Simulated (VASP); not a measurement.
# Eu (Fm-3m) in VASP: a series of runs

Eu is run at these levels: PBE; tasks: single point, relaxation of cell and atoms.

Everything below comes from runs of VASP 6.6.1. Logs are shortened: lines on timing, memory, paths and dates and some standing lists are left out, and cuts for length are marked.

**1. The cell of the first run**

Symmetry: Fm-3m, No. 225, cubic system. The conventional cell has a = 5.079 Å, b = 5.079 Å, c = 5.079 Å, α = 90.00°, β = 90.00°, γ = 90.00°. Within 4.7 Å of Eu (site symmetry m-3m) lie 12 Eu at 3.59 Å.

This isn't the form of Eu at room conditions, which is bcc.

**2. Single point, PBE, collinear spin, ferromagnetic start**

INCAR

```
PREC     = Accurate       # precision mode
ENCUT    = 520            # plane-wave cutoff, eV
EDIFF    = 1E-7           # SCF threshold, eV
ISMEAR   = -1             # smearing method
SIGMA    = 0.1            # smearing width, eV
LREAL    = False          # projectors in reciprocal space
LASPH    = True           # aspherical terms in the spheres
NELM     = 150            # most SCF steps
ALGO     = Normal         # electronic algorithm
ISIF     = 2              # what is computed and relaxed
LWAVE    = False          # write WAVECAR
LCHARG   = False          # write CHGCAR
ISPIN    = 2              # spin polarisation
MAGMOM   = 7              # initial moments
LORBIT   = 11             # projections on sites
LMAXMIX  = 6              # l up to which the mixer works
GGA      = PE             # functional
NBANDS   = 18             # bands
```

KPOINTS

```
Automatic mesh
0
Gamma
  13 13 13
```

POSCAR

```
Eu
1.0
    0.0000000000      2.5394316842      2.5394316842
    2.5394316842      0.0000000000      2.5394316842
    2.5394316842      2.5394316842      0.0000000000
Eu
1
Direct
    0.0000000000      0.0000000000      0.0000000000
```

Potentials or basis: VASP PAW PBE potentials, release 64 (Eu).

Command:

```console
$ cat potpaw_PBE.64/Eu/POTCAR > POTCAR
$ mpirun -np 1 vasp_std > vasp.out
```

OUTCAR:

```text
PREC = Accurate
   ENCUT = 520
   EDIFF = 1E-7
   ISMEAR = -1
   LREAL = False
   LASPH = True
   NELM = 150
   ISIF = 2
   ISPIN = 2
   LORBIT = 11
   GGA = PE

 ion  position               nearest neighbor table
   1  0.000  0.000  0.000-

  LATTYP: Found a face centered cubic cell.
 ALAT       =     5.0788633684

  Lattice vectors:

 A1 = (   0.0000000000,   2.5394316842,   2.5394316842)
 A2 = (   2.5394316842,   0.0000000000,   2.5394316842)
 A3 = (   2.5394316842,   2.5394316842,   0.0000000000)

Analysis of symmetry for initial positions (statically):
=====================================================================
 Subroutine PRICEL returns:
 Original cell was already a primitive cell.

 Routine SETGRP: Setting up the symmetry group for a
 face centered cubic supercell.

 Subroutine GETGRP returns: Found 48 space group operations
 (whereof 48 operations were pure point group operations)
 out of a pool of 48 trial point group operations.

The static configuration has the point symmetry O_h .

Analysis of symmetry for dynamics (positions and initial velocities):
=====================================================================
 Subroutine PRICEL returns:
 Original cell was already a primitive cell.

 Routine SETGRP: Setting up the symmetry group for a
 face centered cubic supercell.

 Subroutine GETGRP returns: Found 48 space group operations
 (whereof 48 operations were pure point group operations)
 out of a pool of 48 trial point group operations.

The dynamic configuration has the point symmetry O_h .

Analysis of structural, dynamic, and magnetic symmetry:
=====================================================================
 Subroutine PRICEL returns:
 Original cell was already a primitive cell.

 Routine SETGRP: Setting up the symmetry group for a
 face centered cubic supercell.

 Subroutine GETGRP returns: Found 48 space group operations
 (whereof 48 operations were pure point group operations)
 out of a pool of 48 trial point group operations.

The overall configuration has the point symmetry O_h .

 Subroutine INISYM returns: Found 48 space group operations
 (whereof 48 operations are pure point group operations),
 and found     1 'primitive' translations

----------------------------------------------------------------------------------------

                                     Primitive cell

  volume of cell :      32.7521

  direct lattice vectors                    reciprocal lattice vectors
     0.000000000  2.539431684  2.539431684    -0.196894448  0.196894448  0.196894448
     2.539431684  0.000000000  2.539431684     0.196894448 -0.196894448  0.196894448
     2.539431684  2.539431684  0.000000000     0.196894448  0.196894448 -0.196894448

  length of vectors
     3.591298729  3.591298729  3.591298729     0.341031188  0.341031188  0.341031188

  position of ions in fractional coordinates (direct lattice)
     0.000000000  0.000000000  0.000000000

  ion indices of the primitive-cell ions
   primitive index   ion index
                 1           1

----------------------------------------------------------------------------------------

 KPOINTS: Automatic mesh

Automatic generation of k-mesh.
 Grid dimensions read from file:
 generate k-points for:   13   13   13

 Generating k-lattice:

  Cartesian coordinates                     Fractional coordinates (reciprocal lattice)
    -0.015145727  0.015145727  0.015145727     0.076923077  0.000000000  0.000000000
     0.015145727 -0.015145727  0.015145727     0.000000000  0.076923077  0.000000000
     0.015145727  0.015145727 -0.015145727     0.000000000  0.000000000  0.076923077

  Length of vectors
     0.026233168  0.026233168  0.026233168

  Shift w.r.t. Gamma in fractional coordinates (k-lattice)
     0.000000000  0.000000000  0.000000000

 Subroutine IBZKPT returns following result:
 ===========================================

 Found     84 irreducible k-points:

 Following reciprocal coordinates:
            Coordinates               Weight
  0.000000  0.000000  0.000000      1.000000
  0.076923  0.000000  0.000000      8.000000
  0.153846  0.000000  0.000000      8.000000
  0.230769  0.000000  0.000000      8.000000
  0.307692  0.000000  0.000000      8.000000
  0.384615  0.000000  0.000000      8.000000
[... 16 lines left out ...]
  0.384615  0.153846  0.000000     24.000000
  0.461538  0.153846  0.000000     24.000000
 [... further k-points ...]
   k-points           NKPTS =     84   k-points in BZ     NKDIM =     84   number of bands    NBANDS=     18
   number of dos      NEDOS =    301   number of ions     NIONS =      1
   total plane-waves  NPLWV =  21952
   dimension x,y,z NGX =    28 NGY =   28 NGZ =   28
   dimension x,y,z NGXF=    56 NGYF=   56 NGZF=   56
   ions per type =               1
   NGX,Y,Z   is equivalent  to a cutoff of  12.96, 12.96, 12.96 a.u.
   NGXF,Y,Z  is equivalent  to a cutoff of  25.92, 25.92, 25.92 a.u.
 SYSTEM =  unknown system
   PREC   = accura    normal or accurate (medium, high low for compatibility)
   ISTART =      0    job   : 0-new  1-cont  2-samecut
   ICHARG =      2    charge: 1-file 2-atom 10-const
   ISPIN  =      2    spin polarized calculation?
   LNONCOLLINEAR =      F non collinear calculations
   LSORBIT =      F    spin-orbit coupling
   LASPH  =      T    aspherical Exc in radial PAW
   ENCUT  =  520.0 eV  38.22 Ry    6.18 a.u.   6.68  6.68  6.68*2*pi/ulx,y,z
   NELM   =    150;   NELMIN=  2; NELMDL= -5     # of ELM steps
   EDIFF  = 0.1E-06   stopping-criterion for ELM
   LREAL  =      F    real-space projection
   EDIFFG = 0.1E-05   stopping-criterion for IOM
   NSW    =      0    number of steps for IOM
   IBRION =     -1    ionic relax: 0-MD 1-quasi-New 2-CG
   NFREE  =      0    steps in history (QN), initial steepest desc. (CG)
   ISIF   =      2    stress and relaxation
   ISYM   =      2    0-nonsym 1-usesym 2-fastsym
   POTIM  = 0.5000    time-step for ionic-motion
   TEBEG  =    0.0;   TEEND  =   0.0 temperature during run
   PSTRESS=    0.0 pullay stress
   NELECT =      17.0000    total number of electrons
   NUPDOWN=      -1.0000    fix difference up-down
   EMIN   =  10.00;   EMAX   =-10.00  energy-range for DOS
   EFERMI =   0.00;   METHOD = LEGACY
   ISMEAR =    -1;   SIGMA  =   0.10  broadening in eV -4-tet -1-fermi 0-gaus
   EFERMI_NEDOS =   21; number of points for ismear=-14 and -15
   IALGO  =     38    algorithm
   IMIX   =      4    mixing-type and parameters
     AMIX     =   0.40;   BMIX     =  1.00
     AMIX_MAG =   1.60;   BMIX_MAG =  1.00
  volume/ion in A,a.u.               =      32.75       221.02
  Fermi-wavevector in a.u.,A,eV,Ry     =   1.315663  2.486242 23.551259  1.730969
  Thomas-Fermi vector in A             =   2.445830
   LORBIT       =     11    0 simple, 1 ext, 2 COOP (PROOUT), +10 PAW based schemes
   GGA     = PE    functional components
   LHFCALC =     F    Hartree Fock is set to
   AEXX    =    0.0000 exact exchange contribution
   IVDW    =     0    specifies the selected vdW correction
   LEPSILON=     F    determine dielectric tensor
   LRPA    =     F    only Hartree local field effects (RPA)
 spin polarized calculation
  energy-cutoff  :      520.00
  volume of cell :       32.75
 maximum number of plane-waves:       899
   NGX = 13   NGY = 13   NGZ = 13

 number of electron      16.9999998 magnetization       7.4374670

 Free energy of the ion-electron system (eV)
  ---------------------------------------------------
  ext. energy  EPLUGINS =         0.00000000
  ---------------------------------------------------
  free energy    TOTEN  =       -11.37682799 eV

  energy without entropy =      -11.30733144  energy(sigma->0) =      -11.34207972

 E-fermi :   3.1056     XC(G=0):  -9.8818

 val. band max:        3.0983450458   @ k =  -0.3846   0.3846   0.1538
 cond. band min:       3.1289453510   @ k =  -0.3846   0.3846   0.1538
 fundamental gap:      0.0306003052
 Fermi energy:         3.1056231997

 spin component 1

 k-point     1 :       0.0000    0.0000    0.0000
  band No.  band energies     occupation
      1     -38.4119      1.00000
      2     -16.6961      1.00000
      3     -16.6961      1.00000
      4     -16.6961      1.00000
      5      -1.6390      1.00000
      6       2.3181      0.99962
[... 10 lines left out ...]
     17       7.5409      0.00000
     18      12.3182      0.00000

 k-point     2 :       0.0769    0.0000    0.0000
  band No.  band energies     occupation
      1     -38.4065      1.00000
      2     -16.7569      1.00000
      3     -16.7033      1.00000
      4     -16.7033      1.00000
      5      -1.4653      1.00000
      6       2.3134      0.99964
[... 10 lines left out ...]
     17       7.4452      0.00000
     18      12.6803      0.00000
[... 442 lines left out ...]
 k-point    24 :       0.4615    0.1538    0.0000
  band No.  band energies     occupation
      1     -38.3140      1.00000
      2     -17.5437      1.00000
      3     -16.9312      1.00000
      4     -16.8712      1.00000
      5       1.3332      1.00000
      6       2.3478      0.99949
[... 10 lines left out ...]
     17       9.5165      0.00000
     18      12.0798      0.00000

 [... further k-points ...]

 spin component 2

 k-point     1 :       0.0000    0.0000    0.0000
  band No.  band energies     occupation
      1     -35.2909      1.00000
      2     -14.3063      1.00000
      3     -14.3063      1.00000
      4     -14.3063      1.00000
      5      -0.4864      1.00000
      6       6.2820      0.00000
[... 10 lines left out ...]
     17       8.8370      0.00000
     18      14.3363      0.00000

 k-point     2 :       0.0769    0.0000    0.0000
  band No.  band energies     occupation
      1     -35.2842      1.00000
      2     -14.3796      1.00000
      3     -14.3147      1.00000
      4     -14.3147      1.00000
      5      -0.3030      1.00000
      6       5.9157      0.00000
[... 10 lines left out ...]
     17       8.7829      0.00000
     18      14.6475      0.00000
[... 442 lines left out ...]
 k-point    24 :       0.4615    0.1538    0.0000
  band No.  band energies     occupation
      1     -35.1700      1.00000
      2     -15.3090      1.00000
      3     -14.5821      1.00000
      4     -14.5106      1.00000
      5       2.6153      0.99263
      6       4.4818      0.00000
[... 10 lines left out ...]
     17      10.9920      0.00000
     18      13.5593      0.00000

 [... further k-points ...]

------------------------ aborting loop because EDIFF is reached ----------------------------------------

  FORCE on cell =-STRESS in cart. coord.  units (eV):
  Direction    XX          YY          ZZ          XY          YZ          ZX
  --------------------------------------------------------------------------------------
  -------------------------------------------------------------------------------------
  Total        1.0570076      1.0570076      1.0570076      0.0000000      0.0000000      0.0000000
  in kB       51.7069701     51.7069701     51.7069701      0.0000000      0.0000000      0.0000000
  external PRESSURE =      51.7069701 kB  Pullay stress =       0.0000000 kB

 VOLUME and BASIS-vectors are now :
 -----------------------------------------------------------------------------
  energy-cutoff  :      520.00
  volume of cell :       32.75
      direct lattice vectors                 reciprocal lattice vectors
     0.000000000  2.539431684  2.539431684    -0.196894448  0.196894448  0.196894448
     2.539431684  0.000000000  2.539431684     0.196894448 -0.196894448  0.196894448
     2.539431684  2.539431684  0.000000000     0.196894448  0.196894448 -0.196894448

 POSITION                                       TOTAL-FORCE (eV/Angst)
 -----------------------------------------------------------------------------------
      0.00000      0.00000      0.00000         0.000000      0.000000      0.000000
 -----------------------------------------------------------------------------------
    total drift:                               -0.000000     -0.000000     -0.000000

  FREE ENERGIE OF THE ION-ELECTRON SYSTEM (eV)
  ---------------------------------------------------
  free  energy   TOTEN  =       -11.3768279934 eV

  energy  without entropy=      -11.3073314414  energy(sigma->0) =      -11.34207972

 total charge

# of ion       s       p       d       f       tot
--------------------------------------------------
    1        2.099   5.688   0.459   6.553  14.799

 magnetization (x)

# of ion       s       p       d       f       tot
--------------------------------------------------
    1        0.005  -0.077   0.238   6.547   6.713
```

Run time: 1.7 min. Hardware: 1 thread of Oxide Virtual Turin-like, shared host; peak memory 0.21 GiB.

What came out:

| Quantity | Value |
| --- | --- |
| Free energy | -11.3768 eV |
| Pressure | 5.2 GPa |
| Net moment | 7.44 μB per cell |
| Site moments | Eu +6.71 μB |
| Valence electrons inside the program's atomic spheres | Eu 14.80 |

Caveat: the cell stands under pressure; spin-orbit coupling is left out, which moves the levels of the heavy elements; semilocal functionals describe open f shells poorly, which spoils levels, moments and volumes.

[end of part 1 of 2]
